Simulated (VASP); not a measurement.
# TlSnCl3 (Pm-3m) in VASP: single point with PBE

Aim: the single point of TlSnCl3 with PBE.

Everything below comes from runs of VASP 6.6.1. Logs are shortened: lines on timing, memory, paths and dates and some standing lists are left out, and cuts for length are marked.

## Step 1: The cell of the first run

Symmetry: Pm-3m, No. 221, cubic system. Conventional cell: a = 5.517 Å, b = 5.517 Å, c = 5.517 Å, α = 90.00°, β = 90.00°, γ = 90.00°. Within 5.1 Å of Tl (site symmetry m-3m) lie 12 Cl at 3.90 Å and 8 Sn at 4.78 Å. Within 3.6 Å of Sn (site symmetry m-3m) lie 6 Cl at 2.76 Å. Within 3.6 Å of Cl (site symmetry 4/mmm) lie 2 Sn at 2.76 Å.

## Step 2: Single point, PBE

Input file INCAR:

```
PREC = Accurate
ENCUT = 500
EDIFF = 1E-6
ISMEAR = 0
SIGMA = 0.01
LREAL = False
LASPH = True
NELM = 120
ALGO = Normal
ISIF = 2
LWAVE = False
LCHARG = False
GGA = PE
NBANDS = 32
GGA_COMPAT = False
```

Input file KPOINTS:

```
Automatic mesh
0
Gamma
  4 4 4
```

Input file POSCAR:

```
TlSnCl3
1.0
    5.5173601512      0.0000000000      0.0000000000
    0.0000000000      5.5173601512      0.0000000000
    0.0000000000      0.0000000000      5.5173601512
Tl Sn Cl
1 1 3
Direct
    0.0000000000      0.0000000000      0.0000000000
    0.5000000000      0.5000000000      0.5000000000
    0.5000000000      0.5000000000      0.0000000000
    0.5000000000      0.0000000000      0.5000000000
    0.0000000000      0.5000000000      0.5000000000
```

Potentials or basis: VASP PAW PBE potentials, release 64 (Tl_d, Sn_d, Cl).

On the command line:

```console
cat potpaw_PBE.64/Tl_d/POTCAR potpaw_PBE.64/Sn_d/POTCAR potpaw_PBE.64/Cl/POTCAR > POTCAR
mpirun -np 1 vasp_std > vasp.out
```

OUTCAR:

```text
PREC = Accurate
   ENCUT = 500
   EDIFF = 1E-6
   ISMEAR = 0
   LREAL = False
   LASPH = True
   NELM = 120
   ISIF = 2
   GGA = PE

 ion  position               nearest neighbor table
   1  0.000  0.000  0.000-
   2  0.500  0.500  0.500-   3 2.76   4 2.76   5 2.76   3 2.76   4 2.76   5 2.76
   3  0.500  0.500  0.000-   2 2.76   2 2.76
   4  0.500  0.000  0.500-   2 2.76   2 2.76
   5  0.000  0.500  0.500-   2 2.76   2 2.76

  LATTYP: Found a simple cubic cell.
 ALAT       =     5.5173601512

  Lattice vectors:

 A1 = (   5.5173601512,   0.0000000000,   0.0000000000)
 A2 = (   0.0000000000,   5.5173601512,   0.0000000000)
 A3 = (   0.0000000000,   0.0000000000,   5.5173601512)

Analysis of symmetry for initial positions (statically):
=====================================================================
 Subroutine PRICEL returns:
 Original cell was already a primitive cell.

 Routine SETGRP: Setting up the symmetry group for a
 simple cubic supercell.

 Subroutine GETGRP returns: Found 48 space group operations
 (whereof 48 operations were pure point group operations)
 out of a pool of 48 trial point group operations.

The static configuration has the point symmetry O_h .

Analysis of symmetry for dynamics (positions and initial velocities):
=====================================================================
 Subroutine PRICEL returns:
 Original cell was already a primitive cell.

 Routine SETGRP: Setting up the symmetry group for a
 simple cubic supercell.

 Subroutine GETGRP returns: Found 48 space group operations
 (whereof 48 operations were pure point group operations)
 out of a pool of 48 trial point group operations.

The dynamic configuration has the point symmetry O_h .

 Subroutine INISYM returns: Found 48 space group operations
 (whereof 48 operations are pure point group operations),
 and found     1 'primitive' translations

----------------------------------------------------------------------------------------

                                     Primitive cell

  volume of cell :     167.9554

  direct lattice vectors                    reciprocal lattice vectors
[... 73 lines left out ...]
   LNONCOLLINEAR =      F non collinear calculations
   LSORBIT =      F    spin-orbit coupling
   LASPH  =      T    aspherical Exc in radial PAW
   ENCUT  =  500.0 eV  36.75 Ry    6.06 a.u.  10.06 10.06 10.06*2*pi/ulx,y,z
   NELM   =    120;   NELMIN=  2; NELMDL= -5     # of ELM steps
   EDIFF  = 0.1E-05   stopping-criterion for ELM
   LREAL  =      F    real-space projection
   EDIFFG = 0.1E-04   stopping-criterion for IOM
   NSW    =      0    number of steps for IOM
   IBRION =     -1    ionic relax: 0-MD 1-quasi-New 2-CG
   NFREE  =      0    steps in history (QN), initial steepest desc. (CG)
   ISIF   =      2    stress and relaxation
   ISYM   =      2    0-nonsym 1-usesym 2-fastsym
   POTIM  = 0.5000    time-step for ionic-motion
   TEBEG  =    0.0;   TEEND  =   0.0 temperature during run
   PSTRESS=    0.0 pullay stress
   NELECT =      48.0000    total number of electrons
   NUPDOWN=      -1.0000    fix difference up-down
   EMIN   =  10.00;   EMAX   =-10.00  energy-range for DOS
   EFERMI =   0.00;   METHOD = LEGACY
   ISMEAR =     0;   SIGMA  =   0.01  broadening in eV -4-tet -1-fermi 0-gaus
   EFERMI_NEDOS =   21; number of points for ismear=-14 and -15
   IALGO  =     38    algorithm
   IMIX   =      4    mixing-type and parameters
     AMIX     =   0.40;   BMIX     =  1.00
     AMIX_MAG =   1.60;   BMIX_MAG =  1.00
  volume/ion in A,a.u.               =      33.59       226.68
  Fermi-wavevector in a.u.,A,eV,Ry     =   1.078344  2.037774 15.821199  1.162825
  Thomas-Fermi vector in A             =   2.214280
   LORBIT       =      0    0 simple, 1 ext, 2 COOP (PROOUT), +10 PAW based schemes
   GGA     = PE    functional components
   LHFCALC =     F    Hartree Fock is set to
   AEXX    =    0.0000 exact exchange contribution
   IVDW    =     0    specifies the selected vdW correction
   LEPSILON=     F    determine dielectric tensor
   LRPA    =     F    only Hartree local field effects (RPA)
 non-spin polarized calculation
 Gauss-broadening in eV      SIGMA  =   0.01
  energy-cutoff  :      500.00
  volume of cell :      167.96
 maximum number of plane-waves:      4337
   NGX = 21   NGY = 21   NGZ = 21

 number of electron      47.9999987 magnetization

 Free energy of the ion-electron system (eV)
  ---------------------------------------------------
  ext. energy  EPLUGINS =         0.00000000
  ---------------------------------------------------
  free energy    TOTEN  =       -16.39526865 eV

  energy without entropy =      -16.39526865  energy(sigma->0) =      -16.39526865

 E-fermi :   3.6055     XC(G=0):  -7.8999

 val. band max:        3.4815096967   @ k =   0.5000   0.5000   0.5000
 cond. band min:       4.1201096777   @ k =   0.5000   0.0000   0.0000
 fundamental gap:      0.6385999810
 Fermi energy:         3.6054538441

 k-point     1 :       0.0000    0.0000    0.0000
  band No.  band energies     occupation
      1     -18.8020      2.00000
      2     -18.8020      2.00000
      3     -18.7599      2.00000
      4     -18.7599      2.00000
      5     -18.7599      2.00000
      6     -12.8848      2.00000
[... 339 lines left out ...]
     31       9.9873      0.00000
     32       9.9873      0.00000

------------------------ aborting loop because EDIFF is reached ----------------------------------------

  FORCE on cell =-STRESS in cart. coord.  units (eV):
  Direction    XX          YY          ZZ          XY          YZ          ZX
  --------------------------------------------------------------------------------------
  -------------------------------------------------------------------------------------
  Total        0.9542362      0.9542362      0.9542362     -0.0000000     -0.0000000      0.0000000
  in kB        9.1027467      9.1027467      9.1027467     -0.0000000     -0.0000000      0.0000000
  external PRESSURE =       9.1027467 kB  Pullay stress =       0.0000000 kB

 VOLUME and BASIS-vectors are now :
 -----------------------------------------------------------------------------
  energy-cutoff  :      500.00
  volume of cell :      167.96
      direct lattice vectors                 reciprocal lattice vectors
     5.517360151  0.000000000  0.000000000     0.181246098  0.000000000  0.000000000
     0.000000000  5.517360151  0.000000000     0.000000000  0.181246098  0.000000000
     0.000000000  0.000000000  5.517360151     0.000000000  0.000000000  0.181246098

 POSITION                                       TOTAL-FORCE (eV/Angst)
 -----------------------------------------------------------------------------------
      0.00000      0.00000      0.00000         0.000000      0.000000      0.000000
      2.75868      2.75868      2.75868         0.000000      0.000000      0.000000
      2.75868      2.75868      0.00000         0.000000      0.000000      0.000000
      2.75868      0.00000      2.75868         0.000000      0.000000      0.000000
      0.00000      2.75868      2.75868         0.000000      0.000000      0.000000
 -----------------------------------------------------------------------------------
    total drift:                               -0.000000      0.000000     -0.000000

  FREE ENERGIE OF THE ION-ELECTRON SYSTEM (eV)
  ---------------------------------------------------
  free  energy   TOTEN  =       -16.3952686527 eV

  energy  without entropy=      -16.3952686527  energy(sigma->0) =      -16.39526865
```

stdout:

```text
POSCAR found type information on POSCAR TlSnCl
 POSCAR found :  3 types and       5 ions
 scaLAPACK will be used
 LDA part: xc-table for (Slater+PW92), standard interpolation
 POSCAR, INCAR and KPOINTS ok, starting setup
 FFT: planning ... GRIDC
 FFT: planning ... GRID_SOFT
 FFT: planning ... GRID
 WAVECAR not read
 entering main loop
```

Run time: 46 s. Hardware: 1 thread of Intel Xeon 8481C, shared host; peak memory 0.26 GiB.

Results:

| Item | Value |
| --- | --- |
| Free energy | -16.3953 eV |
| Pressure | 0.9 GPa |
| Band gap on the k mesh | 0.64 eV (least direct gap 0.75 eV) |

Levels at points of the mesh, in eV from the valence-band top:
```tsv
k point	band 20	band 21	band 22	band 23	band 24	band 25	band 26	band 27	band 28	band 29
(0.00, 0.00, 0.00)	-3.82	-3.82	-3.79	-3.79	-3.79	2.26	2.26	2.26	4.76	4.76
(0.50, 0.00, 0.00)	-3.90	-3.87	-3.76	-3.76	-2.35	0.64	1.80	1.81	1.81	4.40
(0.50, 0.50, 0.00)	-4.12	-3.98	-3.98	-3.33	-1.13	1.11	1.11	1.42	1.61	1.61
(0.50, 0.50, 0.50)	-4.12	-3.33	-3.33	-3.33	0.00	0.75	0.75	0.75	2.01	2.01
```

Caveat: spin-orbit coupling is left out, which moves the levels of the heavy elements.
